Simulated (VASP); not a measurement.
Here is a VASP 6.6.1 calculation.

The input POSCAR:

```
AlAs
1.0
    0.0000000000      2.8389251757      2.8389251757
    2.8389251757      0.0000000000      2.8389251757
    2.8389251757      2.8389251757      0.0000000000
Al As
1 1
Direct
    0.0000000000      0.0000000000      0.0000000000
    0.2500000000      0.2500000000      0.2500000000
```

INCAR.step1

```
PREC = Accurate
ENCUT = 500
EDIFF = 1E-8
ISMEAR = 0
SIGMA = 0.01
LREAL = False
LASPH = True
NELM = 100
ALGO = Normal
LWAVE = True
LCHARG = False
GGA = PE
```

Contents of INCAR.step2:

```
PREC = Accurate
ENCUT = 500
EDIFF = 1E-8
ISMEAR = 0
SIGMA = 0.01
LREAL = False
LASPH = True
NELM = 1
ALGO = Exact
LWAVE = True
LCHARG = False
GGA = PE
NBANDS = 254
LOPTICS = True
ISTART = 1
```

Contents of INCAR.step3:

```
PREC = Accurate
ENCUT = 500
EDIFF = 1E-8
ISMEAR = 0
SIGMA = 0.01
LREAL = False
LASPH = True
ALGO = EVGW0
LWAVE = False
LCHARG = False
GGA = PE
NELMGW = 1
NBANDS = 254
ENCUTGW = 180.0
NOMEGA = 48
PRECFOCK = Fast
ISTART = 1
NBANDSGW = 12
```

File KPOINTS:

```
Automatic mesh
0
Gamma
  6 6 6
```

Potentials or basis: VASP PAW PBE potentials, release 64 (Al_GW, As_GW).

Launch:

```console
$ cat potpaw_PBE.64/Al_GW/POTCAR potpaw_PBE.64/As_GW/POTCAR > POTCAR
$ cp INCAR.step1 INCAR
$ mpirun -np 1 vasp_std > vasp.out
$ cp INCAR.step2 INCAR
$ mpirun -np 1 vasp_std > vasp.out
$ cp INCAR.step3 INCAR
$ mpirun -np 1 vasp_std > vasp.out
```

Q: Estimate the quasiparticle gap.

A: 2.10 eV.

Q: Predict the least direct quasiparticle gap.

A: 2.99 eV.

Q: Estimate the least direct gap of the starting levels on the mesh.

A: 1.97 eV.

Q: Predict the band gap of the starting levels on the mesh.

A: 1.45 eV.

Caveat: bands, screening cutoff and mesh are small and nothing is extrapolated, so the quasiparticle values aren't converged.

The VASP run behind this (2 atoms in its input) took 21 min on one MPI rank of Intel Xeon Platinum 8488C (Sapphire Rapids). The host was shared with other jobs, which can slow a run.
